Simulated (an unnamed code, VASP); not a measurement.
## One calculation of LiSc, two programs

```
Li Sc
1.0
     3.48652    0.00000    0.00000
     0.00000    3.48652    0.00000
     0.00000    0.00000    3.48652
Li Sc
1 1
Direct
  0.03442 0.00000 0.00000
  0.50000 0.50000 0.50000
```

Alike in both runs: task single point; functional PBE; k mesh 11 × 11 × 11; occupations fermi-dirac, width 0.05 eV; no spin polarisation.

|  | VASP | unnamed code |
| --- | --- | --- |
| version | VASP 6.6.1 | unnamed code |
| potentials or method | VASP PAW PBE potentials, release 64 (Li_sv, Sc_sv), cutoff 520 eV | all-electron LAPW, scalar-relativistic |

```csv
,VASP,unnamed code,unnamed code less VASP
rms of the force components (eV/Å),0.194,0.193,-0.0005
```

Atom by atom the forces differ by 0.000 eV/Å (rms over components). The unnamed code ran all-electron here, and VASP with PAW potentials.

Noted on VASP's run: the cutoff is under 1.25 times that of the potentials, so the pressure is a little rough.

How long it took:

|  | VASP | unnamed code |
| --- | --- | --- |
| wall time | not given | 41 s |
| run on | 1 core | 1 thread |
| processor | Intel Xeon Platinum 8488C (Sapphire Rapids) | AMD EPYC (Zen 3) |
| launch command | `mpirun -np 1 vasp_std > vasp.out` | `dft run input.yaml --threads 1 --pin off --max-ram 2048MiB --backend cpu --events-out ev --progress --plain --runs-dir out` |

Each time is that of a single run on a shared host, so it is rough. A time includes anything else that the run computed. The unnamed code was a development build. These times show the scale of the cost.
